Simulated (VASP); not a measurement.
# Ru (P6_3/mmc) in VASP: single point with PBEsol

Aim: the single point of Ru with PBEsol.

Everything below comes from runs of VASP 6.6.1. Logs are shortened: lines on timing, memory, paths and dates and some standing lists are left out, and cuts for length are marked.

### 1 The cell of the first run

The structure is hexagonal, space group P6_3/mmc (No. 194). Conventional cell: a = 2.618 Å, b = 2.618 Å, c = 4.344 Å, α = 90.00°, β = 90.00°, γ = 120.00°. Ru (site symmetry -6m2) has 12 Ru at 2.62 to 2.65 Å within 3.5 Å.

### 2 Single point, PBEsol

Input file INCAR:

```
SYSTEM = Ru
PREC     = Accurate       ! precision mode
ENCUT    = 500            ! plane-wave cutoff, eV
EDIFF    = 1E-6           ! SCF threshold, eV
ISMEAR   = 0              ! smearing method
SIGMA    = 0.15           ! smearing width, eV
LREAL    = .False.        ! projectors in reciprocal space
LASPH    = .True.         ! aspherical terms in the spheres
NELM     = 120            ! most SCF steps
ALGO     = Normal         ! electronic algorithm
ISIF     = 2              ! what is computed and relaxed
LWAVE    = .False.        ! write WAVECAR
LCHARG   = .False.        ! write CHGCAR
GGA      = PS             ! functional
NBANDS   = 21             ! bands
GGA_COMPAT= .False.
```

Input file KPOINTS:

```
regular mesh
0
Gamma
  21 21 12
  0 0 0
```

Input file POSCAR:

```
Ru
1.0
    2.6183849804      0.0000000000      0.0000000000
   -1.3091924902      2.2675879099      0.0000000000
    0.0000000000      0.0000000000      4.3436388439
Ru
2
Direct
    0.3333333333      0.6666666667      0.2500000000
    0.6666666667      0.3333333333      0.7500000000
```

Potentials or basis: VASP PAW PBE potentials, release 64 (Ru_pv).

Launch:

```
$ cat potpaw_PBE.64/Ru_pv/POTCAR > POTCAR
$ mpirun -np 1 vasp_std > vasp.out
```

OUTCAR:

```text
SYSTEM = Ru
   PREC = Accurate
   ENCUT = 500
   EDIFF = 1E-6
   ISMEAR = 0
   LREAL = .False.
   LASPH = .True.
   NELM = 120
   ISIF = 2
   GGA = PS

 ion  position               nearest neighbor table
   1  0.333  0.667  0.250-   2 2.65   2 2.65   2 2.65   2 2.65   2 2.65   2 2.65
   2  0.667  0.333  0.750-   1 2.65   1 2.65   1 2.65   1 2.65   1 2.65   1 2.65

  LATTYP: Found a hexagonal cell.
 ALAT       =     2.6183849804
 C/A-ratio  =     1.6589000000

  Lattice vectors:

 A1 = (   2.6183849804,   0.0000000000,   0.0000000000)
 A2 = (  -1.3091924902,   2.2675879099,   0.0000000000)
 A3 = (   0.0000000000,   0.0000000000,   4.3436388439)

Analysis of symmetry for initial positions (statically):
=====================================================================
 Subroutine PRICEL returns:
 Original cell was already a primitive cell.

 Routine SETGRP: Setting up the symmetry group for a
 hexagonal supercell.

 Subroutine GETGRP returns: Found 24 space group operations
 (whereof 12 operations were pure point group operations)
 out of a pool of 24 trial point group operations.

The static configuration has the point symmetry D_3d.
 The point group associated with its full space group is D_6h.

Analysis of symmetry for dynamics (positions and initial velocities):
=====================================================================
 Subroutine PRICEL returns:
 Original cell was already a primitive cell.

 Routine SETGRP: Setting up the symmetry group for a
 hexagonal supercell.

 Subroutine GETGRP returns: Found 24 space group operations
 (whereof 12 operations were pure point group operations)
 out of a pool of 24 trial point group operations.

The dynamic configuration has the point symmetry D_3d.
 The point group associated with its full space group is D_6h.

 Subroutine INISYM returns: Found 24 space group operations
 (whereof 12 operations are pure point group operations),
 and found     1 'primitive' translations

----------------------------------------------------------------------------------------

                                     Primitive cell

  volume of cell :      25.7900

  direct lattice vectors                    reciprocal lattice vectors
     2.618384980  0.000000000  0.000000000     0.381914809  0.220498618  0.000000000
    -1.309192490  2.267587910  0.000000000     0.000000000  0.440997236  0.000000000
     0.000000000  0.000000000  4.343638844     0.000000000  0.000000000  0.230221719

  length of vectors
     2.618384980  2.618384980  4.343638844     0.440997236  0.440997236  0.230221719

  position of ions in fractional coordinates (direct lattice)
     0.333333333  0.666666667  0.250000000
     0.666666667  0.333333333  0.750000000

  ion indices of the primitive-cell ions
   primitive index   ion index
                 1           1
                 2           2

----------------------------------------------------------------------------------------

 KPOINTS: regular mesh

Automatic generation of k-mesh.
 Grid dimensions read from file:
 generate k-points for:   21   21   12

 Generating k-lattice:

  Cartesian coordinates                     Fractional coordinates (reciprocal lattice)
     0.018186419  0.010499934  0.000000000     0.047619048 -0.000000000  0.000000000
     0.000000000  0.020999868  0.000000000     0.000000000  0.047619048  0.000000000
     0.000000000  0.000000000  0.019185143     0.000000000  0.000000000  0.083333333

  Length of vectors
     0.020999868  0.020999868  0.019185143

  Shift w.r.t. Gamma in fractional coordinates (k-lattice)
     0.000000000  0.000000000  0.000000000

 Subroutine IBZKPT returns following result:
 ===========================================

 Found    336 irreducible k-points:

 Following reciprocal coordinates:
            Coordinates               Weight
  0.000000  0.000000  0.000000      1.000000
  0.047619  0.000000  0.000000      6.000000
  0.095238  0.000000  0.000000      6.000000
  0.142857 -0.000000  0.000000      6.000000
  0.190476  0.000000  0.000000      6.000000
  0.238095  0.000000  0.000000      6.000000
[... 16 lines left out ...]
  0.142857  0.095238  0.000000     12.000000
  0.190476  0.095238  0.000000     12.000000
 [... further k-points ...]
   k-points           NKPTS =    336   k-points in BZ     NKDIM =    336   number of bands    NBANDS=     21
   number of dos      NEDOS =    301   number of ions     NIONS =      2
   total plane-waves  NPLWV =  12800
   dimension x,y,z NGX =    20 NGY =   20 NGZ =   32
   dimension x,y,z NGXF=    40 NGYF=   40 NGZF=   64
   ions per type =               2
   NGX,Y,Z   is equivalent  to a cutoff of  12.70, 12.70, 12.25 a.u.
   NGXF,Y,Z  is equivalent  to a cutoff of  25.40, 25.40, 24.49 a.u.
 SYSTEM =  Ru
   PREC   = accura    normal or accurate (medium, high low for compatibility)
   ISTART =      0    job   : 0-new  1-cont  2-samecut
   ICHARG =      2    charge: 1-file 2-atom 10-const
   ISPIN  =      1    spin polarized calculation?
   LNONCOLLINEAR =      F non collinear calculations
   LSORBIT =      F    spin-orbit coupling
   LASPH  =      T    aspherical Exc in radial PAW
   ENCUT  =  500.0 eV  36.75 Ry    6.06 a.u.   4.77  4.77  7.92*2*pi/ulx,y,z
   NELM   =    120;   NELMIN=  2; NELMDL= -5     # of ELM steps
   EDIFF  = 0.1E-05   stopping-criterion for ELM
   LREAL  =      F    real-space projection
   EDIFFG = 0.1E-04   stopping-criterion for IOM
   NSW    =      0    number of steps for IOM
   IBRION =     -1    ionic relax: 0-MD 1-quasi-New 2-CG
   NFREE  =      0    steps in history (QN), initial steepest desc. (CG)
   ISIF   =      2    stress and relaxation
   ISYM   =      2    0-nonsym 1-usesym 2-fastsym
   POTIM  = 0.5000    time-step for ionic-motion
   TEBEG  =    0.0;   TEEND  =   0.0 temperature during run
   PSTRESS=    0.0 pullay stress
   NELECT =      28.0000    total number of electrons
   NUPDOWN=      -1.0000    fix difference up-down
   EMIN   =  10.00;   EMAX   =-10.00  energy-range for DOS
   EFERMI =   0.00;   METHOD = LEGACY
   ISMEAR =     0;   SIGMA  =   0.15  broadening in eV -4-tet -1-fermi 0-gaus
   EFERMI_NEDOS =   21; number of points for ismear=-14 and -15
   IALGO  =     38    algorithm
   IMIX   =      4    mixing-type and parameters
     AMIX     =   0.40;   BMIX     =  1.00
     AMIX_MAG =   1.60;   BMIX_MAG =  1.00
  volume/ion in A,a.u.               =      12.90        87.02
  Fermi-wavevector in a.u.,A,eV,Ry     =   1.682585  3.179625 38.519357  2.831093
  Thomas-Fermi vector in A             =   2.765938
   LORBIT       =      0    0 simple, 1 ext, 2 COOP (PROOUT), +10 PAW based schemes
   GGA     = PS    functional components
   LHFCALC =     F    Hartree Fock is set to
   AEXX    =    0.0000 exact exchange contribution
   IVDW    =     0    specifies the selected vdW correction
   LEPSILON=     F    determine dielectric tensor
   LRPA    =     F    only Hartree local field effects (RPA)
 non-spin polarized calculation
 Gauss-broadening in eV      SIGMA  =   0.15
  energy-cutoff  :      500.00
  volume of cell :       25.79
 maximum number of plane-waves:       666
 NGX is ok and might be reduce to    20

 number of electron      28.0000004 magnetization

 Free energy of the ion-electron system (eV)
  ---------------------------------------------------
  ext. energy  EPLUGINS =         0.00000000
  ---------------------------------------------------
  free energy    TOTEN  =       -20.24988967 eV

  energy without entropy =      -20.23314551  energy(sigma->0) =      -20.24151759

 E-fermi :  13.6718     XC(G=0): -14.6026

 val. band max:       13.6653618593   @ k =   0.1429   0.1429   0.2500
 cond. band min:      13.6847134357   @ k =   0.2857   0.2381   0.0000
 fundamental gap:      0.0193515764
 Fermi energy:        13.6717896071

 k-point     1 :       0.0000    0.0000    0.0000
  band No.  band energies     occupation
      1     -30.0669      2.00000
      2     -28.9596      2.00000
      3     -28.9596      2.00000
      4     -28.8399      2.00000
      5     -28.8042      2.00000
      6     -28.8042      2.00000
[... 13 lines left out ...]
     20      23.8944      0.00000
     21      24.0204      0.00000

 k-point     2 :       0.0476    0.0000    0.0000
  band No.  band energies     occupation
      1     -30.0578      2.00000
      2     -28.9829      2.00000
      3     -28.9668      2.00000
      4     -28.8428      2.00000
      5     -28.8283      2.00000
      6     -28.8079      2.00000
[... 13 lines left out ...]
     20      23.8944      0.00000
     21      24.0118      0.00000

 k-point     3 :       0.0952    0.0000    0.0000
  band No.  band energies     occupation
      1     -30.0307      2.00000
      2     -29.0509      2.00000
      3     -28.9874      2.00000
      4     -28.8978      2.00000
      5     -28.8519      2.00000
      6     -28.8188      2.00000
[... 13 lines left out ...]
     20      23.8944      0.00000
     21      23.9882      0.00000

 k-point     4 :       0.1429   -0.0000    0.0000
  band No.  band energies     occupation
      1     -29.9871      2.00000
      2     -29.1573      2.00000
      3     -29.0191      2.00000
      4     -29.0053      2.00000
      5     -28.8673      2.00000
      6     -28.8363      2.00000
[... 13 lines left out ...]
     20      23.8943      0.00000
     21      23.9587      0.00000

 k-point     5 :       0.1905    0.0000    0.0000
  band No.  band energies     occupation
      1     -29.9290      2.00000
      2     -29.2923      2.00000
      3     -29.1392      2.00000
      4     -29.0586      2.00000
      5     -28.8894      2.00000
      6     -28.8594      2.00000
[... 13 lines left out ...]
     20      23.8942      0.00000
     21      23.9355      0.00000
[... 382 lines left out ...]
     20      23.8913      0.00000
     21      25.2893      0.00000

 k-point    22 :       0.0952    0.0952    0.0000
  band No.  band energies     occupation
      1     -29.9617      2.00000
      2     -29.1979      2.00000
      3     -29.1139      2.00000
      4     -28.9935      2.00000
      5     -28.8767      2.00000
      6     -28.8608      2.00000
[... 13 lines left out ...]
     20      23.8944      0.00000
     21      23.9481      0.00000

 k-point    23 :       0.1429    0.0952    0.0000
  band No.  band energies     occupation
      1     -29.9048      2.00000
      2     -29.3133      2.00000
      3     -29.2303      2.00000
      4     -29.0450      2.00000
      5     -28.8991      2.00000
      6     -28.8933      2.00000
[... 13 lines left out ...]
     20      23.8942      0.00000
     21      23.9322      0.00000

 k-point    24 :       0.1905    0.0952    0.0000
  band No.  band energies     occupation
      1     -29.8365      2.00000
      2     -29.4502      2.00000
      3     -29.3528      2.00000
      4     -29.1032      2.00000
      5     -28.9284      2.00000
      6     -28.9275      2.00000
[... 13 lines left out ...]
     20      23.8941      0.00000
     21      23.9224      0.00000

 [... further k-points ...]

------------------------ aborting loop because EDIFF is reached ----------------------------------------

  FORCE on cell =-STRESS in cart. coord.  units (eV):
  Direction    XX          YY          ZZ          XY          YZ          ZX
  --------------------------------------------------------------------------------------
  -------------------------------------------------------------------------------------
  Total        3.4437051      3.4437051     -0.8258791      0.0000000      0.0000000      0.0000000
  in kB      213.9366486    213.9366486    -51.3068938      0.0000000      0.0000000      0.0000000
  external PRESSURE =     125.5221344 kB  Pullay stress =       0.0000000 kB

 VOLUME and BASIS-vectors are now :
 -----------------------------------------------------------------------------
  energy-cutoff  :      500.00
  volume of cell :       25.79
      direct lattice vectors                 reciprocal lattice vectors
     2.618384980  0.000000000  0.000000000     0.381914809  0.220498618  0.000000000
    -1.309192490  2.267587910  0.000000000     0.000000000  0.440997236  0.000000000
     0.000000000  0.000000000  4.343638844     0.000000000  0.000000000  0.230221719

 POSITION                                       TOTAL-FORCE (eV/Angst)
 -----------------------------------------------------------------------------------
     -0.00000      1.51173      1.08591         0.000000      0.000000      0.000000
      1.30919      0.75586      3.25773        -0.000000     -0.000000      0.000000
 -----------------------------------------------------------------------------------
    total drift:                                0.000000     -0.000000      0.000000

  FREE ENERGIE OF THE ION-ELECTRON SYSTEM (eV)
  ---------------------------------------------------
  free  energy   TOTEN  =       -20.2498896682 eV

  energy  without entropy=      -20.2331455074  energy(sigma->0) =      -20.24151759
```

Run time: 2.6 min. Hardware: 1 thread of Intel Xeon 8481C, shared host; peak memory 0.24 GiB.

What came out:

```yaml
Free_energy: -20.2499 eV
Pressure: 12.6 GPa
Band_gap_on_the_k_mesh: zero (bands 14 and 15 overlap by 3.47 eV)
```

Caveat: the stress differs along the axes, from -5 to 21 GPa; the PAW data sets were made with another functional, which shifts forces and pressure a little.
